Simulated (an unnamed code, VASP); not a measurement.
# C: VASP beside the unnamed code

```
C
1.0
    -2.50984    0.00000    0.00000
    -1.25492   -2.17358    0.00000
    -0.94119   -0.54340   16.56065
C
16
Direct
  0.83213 0.83213 0.67147
  0.95713 0.95713 0.17147
  0.76963 0.76963 0.92147
  0.89463 0.89463 0.42147
  0.79287 0.79287 0.82853
  0.91787 0.91787 0.32853
  0.98037 0.98037 0.07853
  0.85537 0.85537 0.57853
  0.15765 0.15765 0.70275
  0.28265 0.28265 0.20275
  0.42848 0.42848 0.95275
  0.55348 0.55348 0.45275
  0.13402 0.13402 0.79725
  0.25902 0.25902 0.29725
  0.65485 0.65485 0.04725
  0.52985 0.52985 0.54725
```

Alike in both runs: task single point; functional r2SCAN; k mesh 10 × 10 × 2; occupations gaussian, width 0.05 eV; no spin polarisation.

|  | VASP | unnamed code |
| --- | --- | --- |
| version | VASP 6.6.1 | unnamed code |
| potentials or method | VASP PAW PBE potentials, release 64 (C) | scalar-relativistic, plane waves, PAW |
| plane-wave cutoff (eV) | 520 | 500 |
| valence electrons in the cell | 64 | 64 |

```tsv
	VASP	unnamed code	unnamed code less VASP
gap on the k mesh at the Fermi level (eV)	0.06	0.08	+0.013
least direct gap on the mesh (eV)	1.50	1.50	+0.002
pressure (GPa)	3.6	2.5	-1.06
traceless stress, the component that is largest in VASP (GPa)	16.47	16.46	-0.007
rms of the force components (eV/Å)	1.107	1.114	+0.0071
```

VASP's potentials were made for PBE, not for r2SCAN. Atom by atom the forces differ by 0.011 eV/Å (rms over components).

Run times:

- unnamed code: 20 s of wall time on 2 threads of a virtual AMD Turin (Zen 5), started by `dft run input.yaml --threads 2 --pin off --max-ram 5120MiB --backend cpu --events-out ev --progress --plain --runs-dir out`.

Each run was timed once on a host shared with other jobs, which can slow it. A time includes anything else that the run computed. The unnamed code was a development build. These times show the scale of the cost.
